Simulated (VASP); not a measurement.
Write the native input for VASP 6.6.1 that does the following.

```yaml
Task: relaxation of cell and atoms
Functional: PBE
Potentials_or_basis: VASP PAW PBE potentials, release 64 (K_sv, Si, B_h)
Cutoff: 1230 eV
k_mesh: 4 × 4 × 4
Occupations: gaussian, width 0.1 eV
Spin: no spin polarisation
Dipole_correction: no
Further_INCAR_settings: ALGO = Normal; EDIFF = 1e-07; IBRION = 2; EDIFFG = -0.04; NSW = 90; ISIF = 3
```

The structure of K2SiB2 lies in POSCAR:

```
K2SiB2
1.0
    1.9684085700     -7.2377031900      0.0000000000
    1.9684085700      7.2377031900      0.0000000000
    0.0000000000      0.0000000000      3.8162467700
K Si B
2 1 2
Direct
    0.3634366800      0.6365633200      0.5000000000
    0.6365633200      0.3634366800      0.5000000000
    0.0000000000      0.0000000000      0.0000000000
    0.2010860400      0.7989139600      0.0000000000
    0.7989139600      0.2010860400      0.0000000000
```

The cell was generated, and may not be a known phase.

The input as run:

INCAR

```
SYSTEM = K2SiB2
ALGO     = Normal         ! electronic algorithm
EDIFF    = 1E-7           ! SCF threshold, eV
EDIFFG   = -0.04          ! ionic threshold
ENCUT    = 1230           ! plane-wave cutoff, eV
GGA      = PE             ! functional
GGA_COMPAT= .False.      
IBRION   = 2              ! ionic algorithm
ISIF     = 3              ! what is computed and relaxed
ISMEAR   = 0              ! smearing method
LASPH    = .True.         ! aspherical terms in the spheres
LCHARG   = .False.        ! write CHGCAR
LREAL    = .False.        ! projectors in reciprocal space
LWAVE    = .False.        ! write WAVECAR
NELM     = 120            ! most SCF steps
NELMIN   = 4            
NSW      = 90             ! ionic steps
PREC     = Accurate       ! precision mode
SIGMA    = 0.1            ! smearing width, eV
```

KPOINTS

```
k-points
0
Gamma
  4 4 4
  0 0 0
```

Potentials or basis: VASP PAW PBE potentials, release 64 (K_sv, Si, B_h).

The run is started by

```bash
$ cat potpaw_PBE.64/K_sv/POTCAR potpaw_PBE.64/Si/POTCAR potpaw_PBE.64/B_h/POTCAR > POTCAR
$ mpirun -np 1 vasp_std > vasp.out
```

Results of the run:

* Relaxed volume: 20.28 Å³/atom
* Relaxed cell: a = 6.417 Å, b = 6.417 Å, c = 5.226 Å, α = 90.00°, β = 90.00°, γ = 151.88°
* Space group after relaxing (to 0.1 Å): Cmmm (No. 65)
* Energy gained by relaxing: 983.9 meV/atom
* Ionic steps: 24
* Pressure after relaxing: 0.0 GPa
* Largest force after relaxing: 0.028 eV/Å
* Band gap on the k mesh: zero (bands 14 and 15 overlap by 0.34 eV)

Caveat: the k points lie up to 0.52 Å⁻¹ apart in the final cell; a cell axis changed by over 15 % at a fixed basis, so the end point is rough.

It took 59 min on 1 thread of Intel(R) Xeon(R) Platinum 8488C (Sapphire Rapids) (shared host), peak memory 0.89 GiB.
